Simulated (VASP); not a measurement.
# Sc2S (CdCl2 type) (R-3m) in VASP: further runs

The runs below take Sc2S (CdCl2 type) through single point, with PBE.

All numbers are computed with VASP 6.6.1; they aren't measurements. Logs are shortened: lines on timing, memory, paths and dates and some standing lists are left out, and cuts for length are marked.

### Step 1. The cell of the first run

Symmetry: R-3m, No. 166, trigonal system. Conventional cell: a = 3.240 Å, b = 3.240 Å, c = 14.315 Å, α = 90.00°, β = 90.00°, γ = 120.00°. S (site symmetry -3m) has 6 Sc at 2.32 Å within 3.1 Å. Within 3.1 Å of Sc (site symmetry 3m) lie 3 S at 2.32 Å and 3 Sc at 2.76 Å.

### Step 2. Single point, PBE (14.46 Å³/atom)

INCAR

```
SYSTEM = Sc2S
ALGO = Normal
EDIFF = 1E-6
ENCUT = 520
GGA = PE
ISIF = 2
ISMEAR = -1
LASPH = .TRUE.
LCHARG = .TRUE.
LELF = .TRUE.
LREAL = .FALSE.
LVHAR = .TRUE.
LWAVE = .FALSE.
NBANDS = 21
NELM = 60
PREC = Accurate
SIGMA = 0.05
```

KPOINTS

```
k-points
0
G
  12 12 12
  0 0 0
```

POSCAR

```
Sc2S
1.0
    1.6200059144     -0.9353108507      4.7716134632
    0.0000000000      1.8706217016      4.7716134631
   -1.6200059144     -0.9353108507      4.7716134632
S Sc
1 2
Direct
    0.0000000000      0.0000000000      0.0000000000
    0.2376131740      0.2376131740      0.2376131740
    0.7623868260      0.7623868260      0.7623868260
```

Potentials or basis: VASP PAW PBE potentials, release 64 (S, Sc_sv).

Started as:

```console
$ cat potpaw_PBE.64/S/POTCAR potpaw_PBE.64/Sc_sv/POTCAR > POTCAR
$ mpirun -np 1 vasp_std > vasp.out
```

OUTCAR:

```text
SYSTEM = Sc2S
   EDIFF = 1E-6
   ENCUT = 520
   GGA = PE
   ISIF = 2
   ISMEAR = -1
   LASPH = .TRUE.
   LREAL = .FALSE.
   NELM = 60
   PREC = Accurate

 ion  position               nearest neighbor table
   1  0.000  0.000  0.000-   3 2.32   2 2.32   3 2.32   2 2.32   3 2.32   2 2.32
   2  0.238  0.238  0.238-   1 2.32   1 2.32   1 2.32   3 2.76   3 2.76   3 2.76   3 3.32   3 3.32
                             3 3.32
   3  0.762  0.762  0.762-   1 2.32   1 2.32   1 2.32   2 2.76   2 2.76   2 2.76   2 3.32   2 3.32
                             2 3.32

  LATTYP: Found a trigonal (rhomboedric) cell.
 ALAT       =     5.1251849324
 COS(alpha) =     0.8001776259

  Lattice vectors:

 A1 = (   1.6200059144,  -0.9353108507,   4.7716134632)
 A2 = (   0.0000000000,   1.8706217016,   4.7716134631)
 A3 = (  -1.6200059144,  -0.9353108507,   4.7716134632)

Analysis of symmetry for initial positions (statically):
=====================================================================
 Subroutine PRICEL returns:
 Original cell was already a primitive cell.

 Routine SETGRP: Setting up the symmetry group for a
 trigonal (rhombohedral) supercell.

 Subroutine GETGRP returns: Found 12 space group operations
 (whereof 12 operations were pure point group operations)
 out of a pool of 12 trial point group operations.

The static configuration has the point symmetry D_3d.

Analysis of symmetry for dynamics (positions and initial velocities):
=====================================================================
 Subroutine PRICEL returns:
 Original cell was already a primitive cell.

 Routine SETGRP: Setting up the symmetry group for a
 trigonal (rhombohedral) supercell.

 Subroutine GETGRP returns: Found 12 space group operations
 (whereof 12 operations were pure point group operations)
 out of a pool of 12 trial point group operations.

The dynamic configuration has the point symmetry D_3d.

 Subroutine INISYM returns: Found 12 space group operations
 (whereof 12 operations are pure point group operations),
 and found     1 'primitive' translations

----------------------------------------------------------------------------------------

                                     Primitive cell

  volume of cell :      43.3800

  direct lattice vectors                    reciprocal lattice vectors
     1.620005914 -0.935310851  4.771613463     0.308640849 -0.178193877  0.069857572
     0.000000000  1.870621702  4.771613463     0.000000000  0.356387754  0.069857572
[... 87 lines left out ...]
   EDIFF  = 0.1E-05   stopping-criterion for ELM
   LREAL  =      F    real-space projection
   EDIFFG = 0.1E-04   stopping-criterion for IOM
   NSW    =      0    number of steps for IOM
   IBRION =     -1    ionic relax: 0-MD 1-quasi-New 2-CG
   NFREE  =      0    steps in history (QN), initial steepest desc. (CG)
   ISIF   =      2    stress and relaxation
   ISYM   =      2    0-nonsym 1-usesym 2-fastsym
   POTIM  = 0.5000    time-step for ionic-motion
   TEBEG  =    0.0;   TEEND  =   0.0 temperature during run
   PSTRESS=    0.0 pullay stress
   NELECT =      28.0000    total number of electrons
   NUPDOWN=      -1.0000    fix difference up-down
   EMIN   =  10.00;   EMAX   =-10.00  energy-range for DOS
   EFERMI =   0.00;   METHOD = LEGACY
   ISMEAR =    -1;   SIGMA  =   0.05  broadening in eV -4-tet -1-fermi 0-gaus
   EFERMI_NEDOS =   21; number of points for ismear=-14 and -15
   IALGO  =     38    algorithm
   IMIX   =      4    mixing-type and parameters
     AMIX     =   0.40;   BMIX     =  1.00
     AMIX_MAG =   1.60;   BMIX_MAG =  1.00
  volume/ion in A,a.u.               =      14.46        97.58
  Fermi-wavevector in a.u.,A,eV,Ry     =   1.414809  2.673601 27.234571  2.001685
  Thomas-Fermi vector in A             =   2.536313
   LORBIT       =      0    0 simple, 1 ext, 2 COOP (PROOUT), +10 PAW based schemes
   GGA     = PE    functional components
   LHFCALC =     F    Hartree Fock is set to
   AEXX    =    0.0000 exact exchange contribution
   IVDW    =     0    specifies the selected vdW correction
   LEPSILON=     F    determine dielectric tensor
   LRPA    =     F    only Hartree local field effects (RPA)
 non-spin polarized calculation
  energy-cutoff  :      520.00
  volume of cell :       43.38
 maximum number of plane-waves:      1186
 NGX is ok and might be reduce to    40

 number of electron      28.0000002 magnetization

 Free energy of the ion-electron system (eV)
  ---------------------------------------------------
  ext. energy  EPLUGINS =         0.00000000
  ---------------------------------------------------
  free energy    TOTEN  =       -18.10512300 eV

  energy without entropy =      -18.09562202  energy(sigma->0) =      -18.10037251

 E-fermi :   8.5287     XC(G=0): -11.9167

 val. band max:        8.5012761623   @ k =   0.2500   0.1667   0.0833
 cond. band min:       8.5320960023   @ k =  -0.0833   0.2500   0.0833
 fundamental gap:      0.0308198400
 Fermi energy:         8.5287200135

 k-point     1 :       0.0000    0.0000    0.0000
  band No.  band energies     occupation
      1     -40.3921      2.00000
      2     -40.1434      2.00000
      3     -19.7437      2.00000
      4     -18.9393      2.00000
      5     -18.9393      2.00000
      6     -18.7219      2.00000
[... 565 lines left out ...]
     20      12.9643      0.00000
     21      13.2994      0.00000

 [... further k-points ...]

------------------------ aborting loop because EDIFF is reached ----------------------------------------

  FORCE on cell =-STRESS in cart. coord.  units (eV):
  Direction    XX          YY          ZZ          XY          YZ          ZX
  --------------------------------------------------------------------------------------
  -------------------------------------------------------------------------------------
  Total       13.1995283     13.1995283     13.1719227      0.0000000     -0.0000000      0.0000000
  in kB      487.5059431    487.5059431    486.4863697      0.0000000     -0.0000000      0.0000000
  external PRESSURE =     487.1660853 kB  Pullay stress =       0.0000000 kB

 VOLUME and BASIS-vectors are now :
 -----------------------------------------------------------------------------
  energy-cutoff  :      520.00
  volume of cell :       43.38
      direct lattice vectors                 reciprocal lattice vectors
     1.620005914 -0.935310851  4.771613463     0.308640849 -0.178193877  0.069857572
     0.000000000  1.870621702  4.771613463     0.000000000  0.356387754  0.069857572
    -1.620005914 -0.935310851  4.771613463    -0.308640849 -0.178193877  0.069857572

 POSITION                                       TOTAL-FORCE (eV/Angst)
 -----------------------------------------------------------------------------------
      0.00000      0.00000      0.00000         0.000000      0.000000     -0.000000
      0.00000      0.00000      3.40139        -0.000000     -0.000000     -0.061644
      0.00000      0.00000     10.91345        -0.000000      0.000000      0.061644
 -----------------------------------------------------------------------------------
    total drift:                                0.000000      0.000000     -0.000000

  FREE ENERGIE OF THE ION-ELECTRON SYSTEM (eV)
  ---------------------------------------------------
  free  energy   TOTEN  =       -18.1051229959 eV

  energy  without entropy=      -18.0956220247  energy(sigma->0) =      -18.10037251
```

stdout:

```text
POSCAR found type information on POSCAR S Sc
 POSCAR found :  2 types and       3 ions
 scaLAPACK will be used
 LDA part: xc-table for (Slater+PW92), standard interpolation
 POSCAR, INCAR and KPOINTS ok, starting setup
 FFT: planning ... GRIDC
 FFT: planning ... GRID_SOFT
 FFT: planning ... GRID
 WAVECAR not read
 entering main loop
```

Wall time 4.5 min (1 thread of Oxide Virtual Turin-like, shared host); peak memory 0.31 GiB.

Results:

| Item | Value |
| --- | --- |
| Free energy | -18.1051 eV |
| Pressure | 48.7 GPa |
| Largest force | 0.062 eV/Å |
| Band gap on the k mesh | zero (bands 14 and 15 overlap by 0.79 eV) |

Forces in eV/Å, atoms in the order of the input:
```
S    0.000  0.000  0.000
Sc   0.000  0.000 -0.062
Sc   0.000  0.000  0.062
```

Caveat: the cell stands under pressure.

### Step 3. Single point, PBE

This run uses another cell than the first one, of 20.66 Å³/atom.

INCAR

```
ALGO = Normal
EDIFF = 1E-6
ENCUT = 520
GGA = PE
ISIF = 2
ISMEAR = -1
LASPH = T
LCHARG = F
LREAL = F
LWAVE = F
NBANDS = 21
NELM = 60
PREC = Accurate
SIGMA = 0.05
```

KPOINTS

```
k-points
0
Gamma
  12 12 12
```

POSCAR

```
Sc2S
1.0
    1.7813853103     -1.0284832884      5.6374756894
    0.0000000000      2.0569665768      5.6374756894
   -1.7813853103     -1.0284832884      5.6374756894
S Sc
1 2
Direct
    0.0000000000      0.0000000000      0.0000000000
    0.2458163790      0.2458163790      0.2458163790
    0.7541836210      0.7541836210      0.7541836210
```

Potentials or basis: VASP PAW PBE potentials, release 64 (S, Sc_sv).

Started as:

```console
$ cat potpaw_PBE.64/S/POTCAR potpaw_PBE.64/Sc_sv/POTCAR > POTCAR
$ mpirun -np 1 vasp_std > vasp.out
```

OUTCAR:

```text
EDIFF = 1E-6
   ENCUT = 520
   GGA = PE
   ISIF = 2
   ISMEAR = -1
   LASPH = T
   LREAL = F
   NELM = 60
   PREC = Accurate

 ion  position               nearest neighbor table
   1  0.000  0.000  0.000-   3 2.53   2 2.53   3 2.53   2 2.53   3 2.53   2 2.53
   2  0.246  0.246  0.246-   1 2.53   1 2.53   1 2.53   3 3.38   3 3.38   3 3.38
   3  0.754  0.754  0.754-   1 2.53   1 2.53   1 2.53   2 3.38   2 3.38   2 3.38

  LATTYP: Found a trigonal (rhomboedric) cell.
 ALAT       =     6.0010202172
 COS(alpha) =     0.8237636258
[... 769 lines left out ...]

  FORCE on cell =-STRESS in cart. coord.  units (eV):
  Direction    XX          YY          ZZ          XY          YZ          ZX
  --------------------------------------------------------------------------------------
  -------------------------------------------------------------------------------------
  Total        0.0754978      0.0754978      0.0550589     -0.0000000     -0.0000000     -0.0000000
  in kB        1.9518843      1.9518843      1.4234652     -0.0000000     -0.0000000     -0.0000000
  external PRESSURE =       1.7757446 kB  Pullay stress =       0.0000000 kB

 VOLUME and BASIS-vectors are now :
 -----------------------------------------------------------------------------
  energy-cutoff  :      520.00
  volume of cell :       61.97
      direct lattice vectors                 reciprocal lattice vectors
     1.781385310 -1.028483288  5.637475689     0.280680433 -0.162050923  0.059128119
     0.000000000  2.056966577  5.637475689     0.000000000  0.324101847  0.059128119
    -1.781385310 -1.028483288  5.637475689    -0.280680433 -0.162050923  0.059128119

 POSITION                                       TOTAL-FORCE (eV/Angst)
 -----------------------------------------------------------------------------------
      0.00000      0.00000      0.00000         0.000000      0.000000     -0.000000
      0.00000      0.00000      4.15735         0.000000      0.000000     -0.036806
      0.00000      0.00000     12.75508         0.000000      0.000000      0.036806
 -----------------------------------------------------------------------------------
    total drift:                                0.000000      0.000000     -0.000000

  FREE ENERGIE OF THE ION-ELECTRON SYSTEM (eV)
  ---------------------------------------------------
  free  energy   TOTEN  =       -20.3146544021 eV

  energy  without entropy=      -20.2979495692  energy(sigma->0) =      -20.30630199
```

OSZICAR:

```text
N       E                     dE             d eps       ncg     rms          rms(c)
DAV:   1     0.420594218230E+03    0.42059E+03   -0.13231E+04  7954   0.137E+03
DAV:   2     0.921140962563E+01   -0.41138E+03   -0.40392E+03  9674   0.548E+02
DAV:   3    -0.216504243668E+02   -0.30862E+02   -0.29956E+02 13026   0.166E+02
DAV:   4    -0.225614865556E+02   -0.91106E+00   -0.90399E+00 13188   0.236E+01
DAV:   5    -0.225734155886E+02   -0.11929E-01   -0.11903E-01 13316   0.326E+00    0.114E+01
DAV:   6    -0.204295765229E+02    0.21438E+01   -0.75802E+00 11658   0.255E+01    0.505E+00
DAV:   7    -0.203345515801E+02    0.95025E-01   -0.60190E-01 13372   0.762E+00    0.261E+00
DAV:   8    -0.203163453565E+02    0.18206E-01   -0.79370E-02 11439   0.205E+00    0.338E-01
DAV:   9    -0.203146256095E+02    0.17197E-02   -0.14092E-02 13644   0.113E+00    0.161E-01
DAV:  10    -0.203147390232E+02   -0.11341E-03   -0.20426E-03 11312   0.543E-01    0.869E-02
DAV:  11    -0.203146548946E+02    0.84129E-04   -0.50604E-04 11431   0.252E-01    0.508E-02
DAV:  12    -0.203146547809E+02    0.11370E-06   -0.20288E-05 12268   0.464E-02    0.989E-03
DAV:  13    -0.203146544021E+02    0.37883E-06   -0.16828E-06  9839   0.158E-02
   1 F= -.20314654E+02 E0= -.20306302E+02  d E =-.167048E-01
```

Run time: 8.5 min. Hardware: 1 thread of Oxide Virtual Turin-like, shared host; peak memory 0.44 GiB.

What came out:

```
Free energy            : -20.3147 eV
Pressure               : 0.2 GPa
Largest force          : 0.037 eV/Å
Band gap on the k mesh : zero (bands 14 and 15 overlap by 0.80 eV)
```

Forces in eV/Å, atoms in the order of the input:
```
S    0.000  0.000  0.000
Sc   0.000  0.000 -0.037
Sc   0.000  0.000  0.037
```

### Step 4. Single point, PBE

This run uses another cell than the first one, of 20.65 Å³/atom.

INCAR

```
SYSTEM = Sc2S
PREC = Accurate
ENCUT = 520
EDIFF = 1E-6
ISMEAR = -1
SIGMA = 0.05
LREAL = .False.
LASPH = .True.
NELM = 100
ALGO = Normal
ISIF = 2
LWAVE = .False.
LCHARG = .False.
GGA = PE
NBANDS = 21
```

KPOINTS

```
regular mesh
0
Gamma
  12 12 12
  0 0 0
```

POSCAR

```
Sc2S
1.0
    1.7814069570     -1.0284957862      5.6353234140
    0.0000000000      2.0569915723      5.6353234140
   -1.7814069570     -1.0284957862      5.6353234140
S Sc
1 2
Direct
    0.0000000000      0.0000000000      0.0000000000
    0.2457674538      0.2457674538      0.2457674538
    0.7542325462      0.7542325462      0.7542325462
```

Started as:

```console
$ cat potpaw_PBE.64/S/POTCAR potpaw_PBE.64/Sc_sv/POTCAR > POTCAR
$ mpirun -np 1 vasp_std > vasp.out
```

Wall time 17 min (1 thread of Oxide Virtual Turin-like, shared host); peak memory 0.43 GiB.

It converged, with:

| Property | Result |
| --- | --- |
| Free energy | -20.3147 eV |
| Pressure | 0.2 GPa |
| Largest force | 0.031 eV/Å |
| Band gap on the k mesh | zero (bands 14 and 15 overlap by 0.80 eV) |

Forces in eV/Å, atoms in the order of the input:
```
S    0.000  0.000  0.000
Sc   0.000  0.000 -0.031
Sc   0.000  0.000  0.031
```

Levels at points of the mesh, in eV from the Fermi level:
| k point | band 10 | band 11 | band 12 | band 13 | band 14 | band 15 | band 16 | band 17 | band 18 | band 19 |
| --- | --- | --- | --- | --- | --- | --- | --- | --- | --- | --- |
| (0.00, 0.00, 0.00) | -5.93 | -3.90 | -3.90 | -2.79 | 0.56 | 0.56 | 0.71 | 1.38 | 1.38 | 1.83 |
| (0.50, 0.00, 0.00) | -6.53 | -5.01 | -4.37 | -1.28 | -0.73 | 0.13 | 1.14 | 1.37 | 2.70 | 2.80 |
| (0.50, 0.50, 0.00) | -6.61 | -5.06 | -4.39 | -1.39 | -0.86 | 0.51 | 1.90 | 2.11 | 2.17 | 2.96 |
| (0.50, 0.50, 0.50) | -6.42 | -3.84 | -3.84 | -0.98 | -0.65 | 0.72 | 0.72 | 1.37 | 1.37 | 1.66 |

### Step 5. Summary

| cell | gap on the mesh (eV) | pressure (GPa) | largest force (eV/Å) |
| --- | --- | --- | --- |
| a = 5.125 Å, angles 36.9°, 3 atoms, atomic positions A | none | 48.7 | 0.06 |
| a = 6.001 Å, angles 34.5°, 3 atoms, atomic positions B | none | 0.2 | 0.04 |
| a = 5.999 Å, angles 34.5°, 3 atoms, atomic positions C | none | 0.2 | 0.03 |

Alike in all rows: task single point; level PBE; potentials or basis VASP PAW PBE potentials, release 64 (S, Sc_sv); no spin polarisation; k mesh 12 × 12 × 12; cutoff (eV) 520; smearing fermi-dirac 0.05 eV.

Caveats: the cell stands under pressure (at least some runs).

Absolute energies hang on the potentials; compare differences alone.

The gap in the log of VASP goes by the Fermi energy; the results here count the filled bands.